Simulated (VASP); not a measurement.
Input of a VASP 6.6.1 run:

Contents of INCAR:

```
SYSTEM = Cu
ALGO = Normal
EDIFF = 1E-8
ENCUT = 600
IBRION = 6
ISIF = 3
ISMEAR = -1
LASPH = .True.
LCHARG = .False.
LREAL = .False.
LWAVE = .False.
NELM = 60
NFREE = 2
NSW = 1
POTIM = 0.015
PREC = Accurate
SIGMA = 0.1
```

KPOINTS

```
k-points
0
Gamma
  26 26 26
  0 0 0
```

Contents of POSCAR:

```
Cu
1.0
    0.0000000000      1.7530912390      1.7530912390
    1.7530912390      0.0000000000      1.7530912390
    1.7530912390      1.7530912390      0.0000000000
Cu
1
Direct
    0.0000000000      0.0000000000      0.0000000000
```

Potentials or basis: VASP PAW LDA potentials, release 64 (Cu).

Run with:

```sh
$ cat potpaw_LDA.64/Cu/POTCAR > POTCAR
$ mpirun -np 1 vasp_std > vasp.out
```

(1) Estimate the elastic constants C11, C12, C44.

(2) What does it give for the Voigt bulk modulus?

Results:

(1) 245, 175, 107 GPa.

(2) 198 GPa.

Pressure term: the cell is under a pressure of 2.9 GPa, the mean of the first three numbers on the first "in kB" line of OUTCAR. With IBRION = 6, VASP's tables follow a convention in which the nine constants of the upper-left block (C11, C12, …, C33) lack the cell's pressure, while stability, moduli and sound speeds follow from the slopes of stress against strain, which include it. So 2.9 GPa was added to those nine, and the others, such as C44, are unchanged. That makes C11 245 GPa in place of 242, and the Voigt bulk modulus 198 GPa in place of 195.

Caveat: the cell is under stress, which shifts elastic constants.

The LDA elastic-constant run behind this took 19 min on one MPI rank of Intel Xeon 6975P-C (Granite Rapids). The host was shared with other jobs, which can slow a run.
